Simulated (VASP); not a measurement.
LiH:

```
CELL_PARAMETERS angstrom
0.00000 2.14242 2.14242
2.14242 0.00000 2.14242
2.14242 2.14242 0.00000
ATOMIC_POSITIONS crystal
Li 0.75000 0.75000 0.75000
H 0.50000 0.50000 0.50000
```

Program: VASP 6.6.1. Alike in all runs: task single point; potentials or basis VASP PAW PBE potentials, release 64 (Li_sv, H); no spin polarisation; cell as given; cutoff (eV) 520; smearing gaussian 0.02 eV.

Task: Order these runs on this cell by their band gap on the k mesh, lowest first.
A. level r2SCAN; k mesh 10 × 10 × 10
B. level PBE; k mesh 10 × 10 × 10
C. level HSE06; k mesh 8 × 8 × 8; grid for exact exchange (PRECFOCK) Normal; share of exact exchange 0.25; screening parameter 0.2079 1/Å
D. level PBEsol; k mesh 10 × 10 × 10

Result: D (4.03 eV), B (4.25 eV), A (4.83 eV), C (5.25 eV).

A k mesh can miss the band edges.

Run times: 4 timed runs behind this (inputs of 2 atoms) took 8 s to 4.7 min of wall time each, on one MPI rank of Intel Xeon Platinum 8375C (Ice Lake). The hosts were shared, so the times are rough.
